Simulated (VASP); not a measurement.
# PtSeO in VASP: notebook

Aim: see how the results for PtSeO move with the level of theory and the settings. Levels: PBE, r2SCAN. Tasks: single point.

Program: VASP 6.6.1. These are calculated values, not measurements. Logs are shortened: lines on timing, memory, paths and dates and some standing lists are left out, and cuts for length are marked.

## Step 1: The cell of the first run

The cell holds a slab with vacuum, 3 atoms: a = 3.438 Å, b = 3.438 Å, c = 29.296 Å, α = 90.00°, β = 90.00°, γ = 120.00°.

## Step 2: Single point, PBE

Contents of INCAR:

```
  PREC = Accurate
  ENCUT = 520
  EDIFF = 1E-6
  ISMEAR = 0
  SIGMA = 0.01
  LREAL = F
  LASPH = T
  NELM = 80
  ALGO = Normal
  ISIF = 2
  LWAVE = F
  LCHARG = F
  LDIPOL = T
  IDIPOL = 3
  DIPOL = 0.5 0.5 0.307
  GGA = PE
  NBANDS = 18
```

Contents of KPOINTS:

```
regular mesh
0
Gamma
  6 6 1
```

Contents of POSCAR:

```
PtSeO
1.0
    3.4379100751      0.0000000000      0.0000000000
   -1.7189550376      2.9773174610      0.0000000000
    0.0000000000      0.0000000000     29.2963762120
Pt O Se
1 1 1
Direct
    0.0000000000      0.0000000000      0.3114578267
    0.3333333333      0.6666666667      0.3434677413
    0.6666666667      0.3333333333      0.2666901228
```

Potentials or basis: VASP PAW PBE potentials, release 64 (Pt, O, Se).

On the command line:

```bash
$ cat potpaw_PBE.64/Pt/POTCAR potpaw_PBE.64/O/POTCAR potpaw_PBE.64/Se/POTCAR > POTCAR
$ mpirun -np 1 vasp_std > vasp.out
```

OUTCAR:

```text
PREC = Accurate
   ENCUT = 520
   EDIFF = 1E-6
   ISMEAR = 0
   LREAL = F
   LASPH = T
   NELM = 80
   ISIF = 2
   GGA = PE

 ion  position               nearest neighbor table
   1  0.000  0.000  0.311-   2 2.20   2 2.20   2 2.20   3 2.38   3 2.38   3 2.38
   2  0.333  0.667  0.343-   1 2.20   1 2.20   1 2.20
   3  0.667  0.333  0.267-   1 2.38   1 2.38   1 2.38

  LATTYP: Found a hexagonal cell.
 ALAT       =     3.4379100751
 C/A-ratio  =     8.5215655942

  Lattice vectors:

 A1 = (   3.4379100751,   0.0000000000,   0.0000000000)
 A2 = (  -1.7189550376,   2.9773174610,   0.0000000000)
 A3 = (   0.0000000000,   0.0000000000,  29.2963762120)

Analysis of symmetry for initial positions (statically):
=====================================================================
 Subroutine PRICEL returns:
 Original cell was already a primitive cell.

 Routine SETGRP: Setting up the symmetry group for a
 hexagonal supercell.

 Subroutine GETGRP returns: Found  6 space group operations
 (whereof  6 operations were pure point group operations)
 out of a pool of 24 trial point group operations.

The static configuration has the point symmetry C_3v.

Analysis of symmetry for dynamics (positions and initial velocities):
=====================================================================
 Subroutine PRICEL returns:
 Original cell was already a primitive cell.

 Routine SETGRP: Setting up the symmetry group for a
 hexagonal supercell.

 Subroutine GETGRP returns: Found  6 space group operations
 (whereof  6 operations were pure point group operations)
 out of a pool of 24 trial point group operations.

The dynamic configuration has the point symmetry C_3v.

 Subroutine INISYM returns: Found  6 space group operations
 (whereof  6 operations are pure point group operations),
 and found     1 'primitive' translations

----------------------------------------------------------------------------------------

                                     Primitive cell

  volume of cell :     299.8704

  direct lattice vectors                    reciprocal lattice vectors
     3.437910075  0.000000000  0.000000000     0.290874391  0.167936408  0.000000000
    -1.718955038  2.977317461  0.000000000     0.000000000  0.335872816  0.000000000
     0.000000000  0.000000000 29.296376212     0.000000000  0.000000000  0.034133914

  length of vectors
     3.437910075  3.437910075 29.296376212     0.335872816  0.335872816  0.034133914

  position of ions in fractional coordinates (direct lattice)
     0.000000000  0.000000000  0.311457827
     0.333333333  0.666666667  0.343467741
     0.666666667  0.333333333  0.266690123

  ion indices of the primitive-cell ions
   primitive index   ion index
                 1           1
                 2           2
                 3           3

----------------------------------------------------------------------------------------

 KPOINTS: regular mesh

Automatic generation of k-mesh.
 Grid dimensions read from file:
 generate k-points for:    6    6    1

 Generating k-lattice:

  Cartesian coordinates                     Fractional coordinates (reciprocal lattice)
     0.048479065  0.027989401  0.000000000     0.166666667  0.000000000  0.000000000
     0.000000000  0.055978803  0.000000000     0.000000000  0.166666667  0.000000000
     0.000000000  0.000000000  0.034133914     0.000000000  0.000000000  1.000000000

  Length of vectors
     0.055978803  0.055978803  0.034133914

  Shift w.r.t. Gamma in fractional coordinates (k-lattice)
     0.000000000  0.000000000  0.000000000

 Subroutine IBZKPT returns following result:
 ===========================================

 Found      7 irreducible k-points:

 Following reciprocal coordinates:
            Coordinates               Weight
  0.000000  0.000000  0.000000      1.000000
  0.166667  0.000000  0.000000      6.000000
  0.333333  0.000000  0.000000      6.000000
  0.500000  0.000000  0.000000      3.000000
  0.166667  0.166667  0.000000      6.000000
  0.333333  0.166667  0.000000     12.000000
  0.333333  0.333333  0.000000      2.000000
   k-points           NKPTS =      7   k-points in BZ     NKDIM =      7   number of bands    NBANDS=     18
   number of dos      NEDOS =    301   number of ions     NIONS =      3
   total plane-waves  NPLWV = 175616
   dimension x,y,z NGX =    28 NGY =   28 NGZ =  224
   dimension x,y,z NGXF=    56 NGYF=   56 NGZF=  448
   ions per type =               1   1   1
   NGX,Y,Z   is equivalent  to a cutoff of  13.54, 13.54, 12.71 a.u.
   NGXF,Y,Z  is equivalent  to a cutoff of  27.08, 27.08, 25.42 a.u.
 SYSTEM =  unknown system
   PREC   = accura    normal or accurate (medium, high low for compatibility)
   ISTART =      0    job   : 0-new  1-cont  2-samecut
   ICHARG =      2    charge: 1-file 2-atom 10-const
   ISPIN  =      1    spin polarized calculation?
   LNONCOLLINEAR =      F non collinear calculations
   LSORBIT =      F    spin-orbit coupling
   LASPH  =      T    aspherical Exc in radial PAW
   ENCUT  =  520.0 eV  38.22 Ry    6.18 a.u.   6.39  6.39 54.47*2*pi/ulx,y,z
   NELM   =     80;   NELMIN=  2; NELMDL= -5     # of ELM steps
   EDIFF  = 0.1E-05   stopping-criterion for ELM
   LREAL  =      F    real-space projection
   EDIFFG = 0.1E-04   stopping-criterion for IOM
   NSW    =      0    number of steps for IOM
   IBRION =     -1    ionic relax: 0-MD 1-quasi-New 2-CG
   NFREE  =      0    steps in history (QN), initial steepest desc. (CG)
   ISIF   =      2    stress and relaxation
   ISYM   =      2    0-nonsym 1-usesym 2-fastsym
   POTIM  = 0.5000    time-step for ionic-motion
   TEBEG  =    0.0;   TEEND  =   0.0 temperature during run
   PSTRESS=    0.0 pullay stress
   NELECT =      22.0000    total number of electrons
   NUPDOWN=      -1.0000    fix difference up-down
   EMIN   =  10.00;   EMAX   =-10.00  energy-range for DOS
   EFERMI =   0.00;   METHOD = LEGACY
   ISMEAR =     0;   SIGMA  =   0.01  broadening in eV -4-tet -1-fermi 0-gaus
   EFERMI_NEDOS =   21; number of points for ismear=-14 and -15
   IALGO  =     38    algorithm
   IMIX   =      4    mixing-type and parameters
     AMIX     =   0.40;   BMIX     =  1.00
     AMIX_MAG =   1.60;   BMIX_MAG =  1.00
  volume/ion in A,a.u.               =      99.96       674.54
  Fermi-wavevector in a.u.,A,eV,Ry     =   0.685338  1.295100  6.390487  0.469688
  Thomas-Fermi vector in A             =   1.765250
   LORBIT       =      0    0 simple, 1 ext, 2 COOP (PROOUT), +10 PAW based schemes
   GGA     = PE    functional components
   LHFCALC =     F    Hartree Fock is set to
   AEXX    =    0.0000 exact exchange contribution
   IVDW    =     0    specifies the selected vdW correction
   LEPSILON=     F    determine dielectric tensor
   LRPA    =     F    only Hartree local field effects (RPA)
 non-spin polarized calculation
 Gauss-broadening in eV      SIGMA  =   0.01
  energy-cutoff  :      520.00
  volume of cell :      299.87
 maximum number of plane-waves:      8131
 NGX is ok and might be reduce to    28
   NGX = 13   NGY = 13   NGZ =109

 number of electron      21.9999999 magnetization

 dipolmoment           0.000000      0.000000      0.156741 electrons x Angstroem

 Free energy of the ion-electron system (eV)
  ---------------------------------------------------
  ext. energy  EPLUGINS =         0.00000000
  ---------------------------------------------------
  free energy    TOTEN  =       -15.21621206 eV

  energy without entropy =      -15.21621206  energy(sigma->0) =      -15.21621206

 E-fermi :  -4.3338     XC(G=0):  -2.1502

 val. band max:       -4.3891410014   @ k =   0.1667   0.1667   0.0000
 cond. band min:      -3.5721596724   @ k =   0.3333   0.3333   0.0000
 fundamental gap:      0.8169813290
 Fermi energy:        -4.3337575622

 k-point     1 :       0.0000    0.0000    0.0000
  band No.  band energies     occupation
      1     -21.7190      2.00000
      2     -18.5949      2.00000
      3     -10.2786      2.00000
      4     -10.2786      2.00000
      5     -10.0161      2.00000
      6      -7.3343      2.00000
      7      -7.3343      2.00000
      8      -6.2457      2.00000
      9      -5.2073      2.00000
     10      -5.2073      2.00000
     11      -4.8150      2.00000
     12      -1.1947      0.00000
     13      -1.1947      0.00000
     14      -0.4876      0.00000
     15       0.6078      0.00000
     16       1.0654      0.00000
     17       1.8160      0.00000
     18       2.6039      0.00000

 k-point     2 :       0.1667    0.0000    0.0000
  band No.  band energies     occupation
      1     -21.5775      2.00000
      2     -18.4940      2.00000
      3     -10.4265      2.00000
      4     -10.0498      2.00000
      5      -9.4766      2.00000
      6      -8.0588      2.00000
      7      -7.6495      2.00000
      8      -6.4241      2.00000
      9      -5.5267      2.00000
     10      -5.0319      2.00000
     11      -4.4070      2.00000
     12      -2.4766      0.00000
     13      -1.5217      0.00000
     14       0.2041      0.00000
     15       1.1476      0.00000
     16       1.6642      0.00000
     17       2.3009      0.00000
     18       3.2080      0.00000

 k-point     3 :       0.3333    0.0000    0.0000
  band No.  band energies     occupation
      1     -21.3375      2.00000
      2     -18.1365      2.00000
      3     -10.5222      2.00000
      4      -9.6821      2.00000
      5      -9.6782      2.00000
      6      -8.1764      2.00000
      7      -7.7052      2.00000
      8      -6.6913      2.00000
      9      -5.8778      2.00000
     10      -5.4580      2.00000
     11      -4.7613      2.00000
     12      -2.9870      0.00000
     13      -1.7074      0.00000
     14       1.4892      0.00000
     15       2.0486      0.00000
     16       2.5777      0.00000
     17       2.9613      0.00000
     18       3.4757      0.00000

 k-point     4 :       0.5000    0.0000    0.0000
  band No.  band energies     occupation
      1     -21.2450      2.00000
      2     -17.8409      2.00000
      3     -11.2611      2.00000
      4      -9.6146      2.00000
      5      -9.1699      2.00000
      6      -7.7689      2.00000
      7      -7.1027      2.00000
      8      -7.0922      2.00000
      9      -6.3103      2.00000
     10      -6.1789      2.00000
     11      -5.4059      2.00000
     12      -2.2863      0.00000
     13      -1.6349      0.00000
     14       0.7940      0.00000
     15       2.3206      0.00000
     16       4.0881      0.00000
     17       4.2495      0.00000
     18       4.9437      0.00000

 k-point     5 :       0.1667    0.1667    0.0000
  band No.  band energies     occupation
      1     -21.3911      2.00000
      2     -18.2525      2.00000
      3     -10.3038      2.00000
      4      -9.7980      2.00000
      5      -9.3033      2.00000
      6      -8.7267      2.00000
      7      -7.9361      2.00000
      8      -6.5671      2.00000
      9      -5.7050      2.00000
     10      -5.1843      2.00000
     11      -4.3891      2.00000
     12      -2.7537      0.00000
     13      -2.4764      0.00000
     14       1.2433      0.00000
     15       2.1322      0.00000
     16       2.5355      0.00000
     17       3.0053      0.00000
     18       3.8670      0.00000

 k-point     6 :       0.3333    0.1667    0.0000
  band No.  band energies     occupation
      1     -21.2450      2.00000
      2     -17.8549      2.00000
      3     -10.8287      2.00000
      4      -9.6687      2.00000
      5      -9.1984      2.00000
      6      -8.5030      2.00000
      7      -7.6332      2.00000
      8      -6.8428      2.00000
      9      -6.3167      2.00000
     10      -5.8616      2.00000
     11      -4.7367      2.00000
     12      -2.9629      0.00000
     13      -1.9552      0.00000
     14       1.6737      0.00000
     15       3.0675      0.00000
     16       3.9538      0.00000
     17       4.2343      0.00000
     18       4.7622      0.00000

 k-point     7 :       0.3333    0.3333    0.0000
  band No.  band energies     occupation
      1     -21.2064      2.00000
      2     -17.6868      2.00000
      3     -10.5362      2.00000
      4     -10.0905      2.00000
      5      -9.0979      2.00000
      6      -8.4144      2.00000
      7      -7.7182      2.00000
      8      -7.6273      2.00000
      9      -6.0376      2.00000
     10      -5.6981      2.00000
     11      -4.7668      2.00000
     12      -3.5722      0.00000
     13      -1.6016      0.00000
     14       2.1122      0.00000
     15       3.5155      0.00000
     16       4.9449      0.00000
     17       4.9993      0.00000
     18       6.0714      0.00000

------------------------ aborting loop because EDIFF is reached ----------------------------------------

 vacuum level on the upper side and lower side of the slab       (xc-potential included)         1.204        -1.435

  FORCE on cell =-STRESS in cart. coord.  units (eV):
  Direction    XX          YY          ZZ          XY          YZ          ZX
  --------------------------------------------------------------------------------------
  -------------------------------------------------------------------------------------
  Total        1.4656465      1.4656465      0.6732966     -0.0000000      0.0000000     -0.0000000
  in kB        7.8308021      7.8308021      3.5973561     -0.0000000      0.0000000     -0.0000000
  external PRESSURE =       6.4196534 kB  Pullay stress =       0.0000000 kB

 VOLUME and BASIS-vectors are now :
 -----------------------------------------------------------------------------
  energy-cutoff  :      520.00
  volume of cell :      299.87
      direct lattice vectors                 reciprocal lattice vectors
     3.437910075  0.000000000  0.000000000     0.290874391  0.167936408  0.000000000
    -1.718955038  2.977317461  0.000000000     0.000000000  0.335872816  0.000000000
     0.000000000  0.000000000 29.296376212     0.000000000  0.000000000  0.034133914

 POSITION                                       TOTAL-FORCE (eV/Angst)
 -----------------------------------------------------------------------------------
      0.00000      0.00000      9.12459         0.000000     -0.000000      0.062411
     -0.00000      1.98488     10.06236        -0.000000      0.000000      0.275914
      1.71896      0.99244      7.81305         0.000000     -0.000000     -0.338325
 -----------------------------------------------------------------------------------
    total drift:                                0.000000     -0.000000     -0.000200

  FREE ENERGIE OF THE ION-ELECTRON SYSTEM (eV)
  ---------------------------------------------------
  free  energy   TOTEN  =       -15.2162120604 eV

  energy  without entropy=      -15.2162120604  energy(sigma->0) =      -15.21621206

 vacuum level on the upper side and lower side of the slab         3.081         0.346
```

Run time: 76 s. Hardware: 1 thread of Intel Xeon Platinum 8375C at 2.90GHz (Ice Lake), shared host; peak memory 0.44 GiB.

Results:

| Property | Result |
| --- | --- |
| Free energy | -15.2162 eV |
| Largest force | 0.338 eV/Å |
| Band gap on the k mesh | 0.82 eV, indirect (least direct gap 1.19 eV) |

Forces in eV/Å, atoms in the order of the input:
```
Pt   0.000  0.000  0.062
O    0.000  0.000  0.276
Se   0.000  0.000 -0.338
```

Caveat: spin-orbit coupling is left out, which moves the levels of the heavy elements.

[end of part 1 of 2]
